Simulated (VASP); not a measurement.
# Ni (P-1) in VASP: single point with LDA

Aim: the single point of Ni with LDA.

All numbers are computed with VASP 6.6.1; they aren't measurements. Logs are shortened: lines on timing, memory, paths and dates and some standing lists are left out, and cuts for length are marked.

### 1 The cell of the first run

The typed cell holds 3 atoms: a = 6.032 Å, b = 6.252 Å, c = 2.407 Å, α = 53.28°, β = 55.68°, γ = 103.96°.

### 2 Single point, LDA, collinear spin, ferromagnetic start

INCAR reads:

```
  PREC = Accurate
  ENCUT = 520
  EDIFF = 1E-6
  ISMEAR = 0
  SIGMA = 0.1
  LREAL = F
  LASPH = T
  NELM = 150
  ALGO = Normal
  ISIF = 2
  LWAVE = F
  LCHARG = F
  ISPIN = 2
  MAGMOM = 0.7 0.7 0.7
  LORBIT = 11
  LMAXMIX = 4
  GGA = CA
  NBANDS = 26
  KPAR = 2
```

KPOINTS reads:

```
regular mesh
0
Gamma
  6 6 42
```

POSCAR reads:

```
Ni
1.0
    6.0315509740      0.0000000000      0.0000000000
   -1.5078877435      6.0675446493      0.0000000000
    1.3570989691      1.8202633948      0.7993899673
Ni
3
Direct
    0.3333333333      0.6666666667      0.0000000000
    0.6666666667      0.3333333333      0.0000000000
    0.0000000000      0.0000000000      0.0000000000
```

Potentials or basis: VASP PAW LDA potentials, release 64 (Ni).

Started as:

```console
$ cat potpaw_LDA.64/Ni/POTCAR > POTCAR
$ mpirun -np 2 vasp_std > vasp.out
```

OUTCAR:

```text
PREC = Accurate
   ENCUT = 520
   EDIFF = 1E-6
   ISMEAR = 0
   LREAL = F
   LASPH = T
   NELM = 150
   ISIF = 2
   ISPIN = 2
   LORBIT = 11
   GGA = CA

 ion  position               nearest neighbor table
   1  0.333  0.667  0.000-   2 2.31   3 2.31   2 2.39   3 2.39
   2  0.667  0.333  0.000-   1 2.31   3 2.31   1 2.39   3 2.39
   3  0.000  0.000  0.000-   2 2.31   1 2.31   2 2.39   1 2.39

  LATTYP: Found a triclinic cell.
 ALAT       =     2.4070938408
 B/A-ratio  =     1.4697100843
 C/A-ratio  =     2.1541437894
 COS(alpha) =     0.0003254178
 COS(beta)  =     0.2567095611
 COS(gamma) =     0.7037414750

  Lattice vectors:

 A1 = (  -1.3570989691,  -1.8202633948,  -0.7993899673)
 A2 = (  -0.9047326459,  -1.2135089299,  -3.1975598692)
 A3 = (   2.8649867126,  -4.2472812545,   0.7993899673)

Analysis of symmetry for initial positions (statically):
=====================================================================
 Subroutine PRICEL returns following result:

  Warning from LATTYP: Got some problem with cell dimensions!
  Tried to take original basis but could not verify dimensions!
  LATTYP: Found a triclinic cell.
 ALAT       =     2.3900630634
 B/A-ratio  =     2.9081323949
 C/A-ratio  =     2.9803591440
 COS(alpha) =     0.0032947867
 COS(beta)  =     0.5464114440
 COS(gamma) =     0.8352484876
[... 9 lines left out ...]
 Routine SETGRP: Setting up the symmetry group for a
 triclinic supercell.

 Subroutine GETGRP returns: Found  2 space group operations
 (whereof  2 operations were pure point group operations)
 out of a pool of  2 trial point group operations.

The static configuration has the point symmetry S_2 .

Analysis of symmetry for dynamics (positions and initial velocities):
=====================================================================
 Subroutine PRICEL returns following result:

  Warning from LATTYP: Got some problem with cell dimensions!
  Tried to take original basis but could not verify dimensions!
  LATTYP: Found a triclinic cell.
 ALAT       =     2.3900630634
 B/A-ratio  =     2.9081323949
 C/A-ratio  =     2.9803591440
 COS(alpha) =     0.0032947867
 COS(beta)  =     0.5464114440
 COS(gamma) =     0.8352484876
[... 9 lines left out ...]
 Routine SETGRP: Setting up the symmetry group for a
 triclinic supercell.

 Subroutine GETGRP returns: Found  2 space group operations
 (whereof  2 operations were pure point group operations)
 out of a pool of  2 trial point group operations.

The dynamic configuration has the point symmetry S_2 .

Analysis of structural, dynamic, and magnetic symmetry:
=====================================================================
 Subroutine PRICEL returns following result:

  Warning from LATTYP: Got some problem with cell dimensions!
  Tried to take original basis but could not verify dimensions!
  LATTYP: Found a triclinic cell.
 ALAT       =     2.3900630634
 B/A-ratio  =     2.9081323949
 C/A-ratio  =     2.9803591440
 COS(alpha) =     0.0032947867
 COS(beta)  =     0.5464114440
 COS(gamma) =     0.8352484876
[... 9 lines left out ...]
 Routine SETGRP: Setting up the symmetry group for a
 triclinic supercell.

 Subroutine GETGRP returns: Found  2 space group operations
 (whereof  2 operations were pure point group operations)
 out of a pool of  2 trial point group operations.

The overall configuration has the point symmetry S_2 .

 Subroutine INISYM returns: Found  2 space group operations
 (whereof  2 operations are pure point group operations),
 and found     3 'primitive' translations

----------------------------------------------------------------------------------------

                                     Primitive cell

  volume of cell :       9.7517

  direct lattice vectors                    reciprocal lattice vectors
     0.351840474 -2.224766372  0.799389967     0.331589671 -2.060141412 -4.628529443
     4.573926155 -4.651784231  2.398169902    -0.000000000  0.494433939  1.376049294
    -5.327870026 -4.449532744  1.598779935    -0.165794835  0.288419798  0.875667733

  length of vectors
     2.390063063  6.950619820  7.123246306     5.077146753  1.462182129  0.936732558

  position of ions in fractional coordinates (direct lattice)
     1.000000000  0.000000000  0.000000000

  ion indices of the primitive-cell ions
   primitive index   ion index
                 1           1

----------------------------------------------------------------------------------------

 KPOINTS: regular mesh

Automatic generation of k-mesh.
 Grid dimensions read from file:
 generate k-points for:    6    6   42

 Generating k-lattice:

  Cartesian coordinates                     Fractional coordinates (reciprocal lattice)
     0.027632473  0.006867138 -0.062547695     0.166666667 -0.000000000  0.000000000
     0.000000000  0.027468552 -0.062547695     0.000000000  0.166666667 -0.000000000
     0.000000000  0.000000000  0.029784617     0.000000000  0.000000000  0.023809524

  Length of vectors
     0.068723543  0.068313509  0.029784617

  Shift w.r.t. Gamma in fractional coordinates (k-lattice)
     0.000000000  0.000000000  0.000000000

 Subroutine IBZKPT returns following result:
 ===========================================

 Found    760 irreducible k-points:

 Following reciprocal coordinates:
            Coordinates               Weight
  0.000000  0.000000  0.000000      1.000000
  0.166667 -0.000000 -0.000000      2.000000
  0.333333 -0.000000 -0.000000      2.000000
  0.500000 -0.000000 -0.000000      1.000000
  0.000000  0.166667 -0.000000      2.000000
  0.166667  0.166667 -0.000000      2.000000
[... 16 lines left out ...]
  0.333333 -0.000000  0.023810      2.000000
  0.500000 -0.000000  0.023810      2.000000
 [... further k-points ...]
   k-points           NKPTS =    760   k-points in BZ     NKDIM =    760   number of bands    NBANDS=     26
   number of dos      NEDOS =    301   number of ions     NIONS =      3
   total plane-waves  NPLWV =  41472
   dimension x,y,z NGX =    48 NGY =   48 NGZ =   18
   dimension x,y,z NGXF=    96 NGYF=   96 NGZF=   36
   ions per type =               3
   NGX,Y,Z   is equivalent  to a cutoff of  13.23, 12.76, 12.43 a.u.
   NGXF,Y,Z  is equivalent  to a cutoff of  26.46, 25.53, 24.86 a.u.
 SYSTEM =  unknown system
   PREC   = accura    normal or accurate (medium, high low for compatibility)
   ISTART =      0    job   : 0-new  1-cont  2-samecut
   ICHARG =      2    charge: 1-file 2-atom 10-const
   ISPIN  =      2    spin polarized calculation?
   LNONCOLLINEAR =      F non collinear calculations
   LSORBIT =      F    spin-orbit coupling
   LASPH  =      T    aspherical Exc in radial PAW
   ENCUT  =  520.0 eV  38.22 Ry    6.18 a.u.  11.21 11.62  4.48*2*pi/ulx,y,z
   NELM   =    150;   NELMIN=  2; NELMDL= -5     # of ELM steps
   EDIFF  = 0.1E-05   stopping-criterion for ELM
   LREAL  =      F    real-space projection
   EDIFFG = 0.1E-04   stopping-criterion for IOM
   NSW    =      0    number of steps for IOM
   IBRION =     -1    ionic relax: 0-MD 1-quasi-New 2-CG
   NFREE  =      0    steps in history (QN), initial steepest desc. (CG)
   ISIF   =      2    stress and relaxation
   ISYM   =      2    0-nonsym 1-usesym 2-fastsym
   POTIM  = 0.5000    time-step for ionic-motion
   TEBEG  =    0.0;   TEEND  =   0.0 temperature during run
   PSTRESS=    0.0 pullay stress
   NELECT =      30.0000    total number of electrons
   NUPDOWN=      -1.0000    fix difference up-down
   EMIN   =  10.00;   EMAX   =-10.00  energy-range for DOS
   EFERMI =   0.00;   METHOD = LEGACY
   ISMEAR =     0;   SIGMA  =   0.10  broadening in eV -4-tet -1-fermi 0-gaus
   EFERMI_NEDOS =   21; number of points for ismear=-14 and -15
   IALGO  =     38    algorithm
   IMIX   =      4    mixing-type and parameters
     AMIX     =   0.40;   BMIX     =  1.00
     AMIX_MAG =   1.60;   BMIX_MAG =  1.00
  volume/ion in A,a.u.               =       9.75        65.81
  Fermi-wavevector in a.u.,A,eV,Ry     =   1.650878  3.119707 37.081301  2.725399
  Thomas-Fermi vector in A             =   2.739753
   LORBIT       =     11    0 simple, 1 ext, 2 COOP (PROOUT), +10 PAW based schemes
   GGA     = CA    functional components
   LHFCALC =     F    Hartree Fock is set to
   AEXX    =    0.0000 exact exchange contribution
   IVDW    =     0    specifies the selected vdW correction
   LEPSILON=     F    determine dielectric tensor
   LRPA    =     F    only Hartree local field effects (RPA)
 spin polarized calculation
 Gauss-broadening in eV      SIGMA  =   0.10
  energy-cutoff  :      520.00
  volume of cell :       29.26
 maximum number of plane-waves:       810
 NGX is ok and might be reduce to    48

 number of electron      30.0000002 magnetization       1.6550529

 Free energy of the ion-electron system (eV)
  ---------------------------------------------------
  ext. energy  EPLUGINS =         0.00000000
  ---------------------------------------------------
  free energy    TOTEN  =       -19.63273761 eV

  energy without entropy =      -19.60723986  energy(sigma->0) =      -19.61998873

 E-fermi :  10.6604     XC(G=0): -14.2707

 val. band max:       10.6603512722   @ k =   0.1667  -0.1667   0.3333
 cond. band min:      10.6605498598   @ k =   0.1667   0.1667   0.2857
 fundamental gap:      0.0001985876
 Fermi energy:        10.6604027700

 spin component 1

 k-point     1 :       0.0000    0.0000    0.0000
  band No.  band energies     occupation
      1       0.9175      1.00000
      2       5.3964      1.00000
      3       5.3964      1.00000
      4       6.4840      1.00000
      5       6.4840      1.00000
      6       7.6832      1.00000
[... 685 lines left out ...]
     25      33.0776      0.00000
     26      35.4476      0.00000

 [... further k-points ...]

 spin component 2

 k-point     1 :       0.0000    0.0000    0.0000
  band No.  band energies     occupation
      1       0.9630      1.00000
      2       5.6086      1.00000
      3       5.6086      1.00000
      4       6.9500      1.00000
      5       6.9500      1.00000
      6       8.2504      1.00000
[... 685 lines left out ...]
     25      33.1182      0.00000
     26      35.5265      0.00000

 [... further k-points ...]
[... 5 lines left out ...]
  --------------------------------------------------------------------------------------
  -------------------------------------------------------------------------------------
  Total        3.7000245      0.9860490     -0.0628000      0.1689218      0.0735663     -0.1075352
  in kB      202.6350198     54.0018211     -3.4392964      9.2511459      4.0289235     -5.8892578
  external PRESSURE =      84.3991815 kB  Pullay stress =       0.0000000 kB

 VOLUME and BASIS-vectors are now :
 -----------------------------------------------------------------------------
  energy-cutoff  :      520.00
  volume of cell :       29.26
      direct lattice vectors                 reciprocal lattice vectors
     6.031550974  0.000000000  0.000000000     0.165794835  0.041202828 -0.375286171
    -1.507887743  6.067544649  0.000000000     0.000000000  0.164811313 -0.375286171
     1.357098969  1.820263395  0.799389967     0.000000000  0.000000000  1.250953903

 POSITION                                       TOTAL-FORCE (eV/Angst)
 -----------------------------------------------------------------------------------
      1.00526      4.04503      0.00000        -0.000000     -0.000000      0.000000
      3.51840      2.02251      0.00000         0.000000      0.000000     -0.000000
      0.00000      0.00000      0.00000        -0.000000      0.000000      0.000000
 -----------------------------------------------------------------------------------
    total drift:                               -0.000000      0.000000      0.000000

  FREE ENERGIE OF THE ION-ELECTRON SYSTEM (eV)
  ---------------------------------------------------
  free  energy   TOTEN  =       -19.6327376075 eV

  energy  without entropy=      -19.6072398581  energy(sigma->0) =      -19.61998873

 total charge

# of ion       s       p       d       tot
------------------------------------------
    1        0.549   0.600   8.392   9.541
    2        0.549   0.600   8.392   9.541
    3        0.549   0.600   8.392   9.541
--------------------------------------------------
tot          1.647   1.801  25.176  28.624

 magnetization (x)

# of ion       s       p       d       tot
------------------------------------------
    1       -0.005  -0.018   0.573   0.550
    2       -0.005  -0.018   0.573   0.550
    3       -0.005  -0.018   0.573   0.550
--------------------------------------------------
tot         -0.014  -0.053   1.718   1.651
```

Wall time 5.3 min (2 MPI ranks of Intel Xeon 6975P-C (Granite Rapids), shared host); peak memory 0.77 GiB.

What came out:

```yaml
Free_energy: -19.6327 eV
Pressure: 8.4 GPa
Net_moment: 1.66 μB per cell
Site_moments: Ni +0.55 μB
Valence_electrons_inside_the_program's_atomic_spheres: Ni 9.54
```

Caveat: the stress differs along the axes, from -0 to 20 GPa.
